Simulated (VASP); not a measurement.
Runs of VASP 6.6.1 on SiO2. The structure is that of space group P3_121 (No. 152), or close to it. The cells are those of the table. 

| cell | gap on the mesh (eV) | pressure (GPa) | largest force (eV/Å) |
| --- | --- | --- | --- |
| a = 5.144, b = 5.144, c = 5.645 Å, angles 90.0, 90.0, 60.0°, 9 atoms | 5.08 | -11.5 | 0.64 |
| a = 5.144, b = 5.144, c = 5.783 Å, angles 90.0, 90.0, 60.0°, 9 atoms | (c) | -14.5 | 0.81 |
| a = 5.269, b = 5.269, c = 5.645 Å, angles 90.0, 90.0, 60.0°, 9 atoms | (a) | -17.1 | 1.00 |
| a = 5.269, b = 5.269, c = 5.507 Å, angles 90.0, 90.0, 60.0°, 9 atoms | 4.81 | (b) | 0.95 |

Alike in all rows: task single point; level PBE; potentials or basis VASP PAW PBE potentials, release 64 (Si, O); no spin polarisation; k mesh 6 × 6 × 4; cutoff (eV) 600; smearing gaussian 0.05 eV.

Q: Fill in the values left out.

A: (a) 4.61; (b) -14.4; (c) 4.86.

Caveats: the cell stands under tension (at least some runs); the stress differs along the axes, from -16 to -11 GPa (at least some runs).

A k mesh can miss the band edges.

Cost: 4 timed runs behind this (PBE single point; inputs of 9 atoms) took 5.2 to 7 min of wall time each, on one MPI rank of virtual AMD Turin. Launch command: `mpirun -np 1 vasp_std > vasp.out`. The hosts were shared with other jobs.
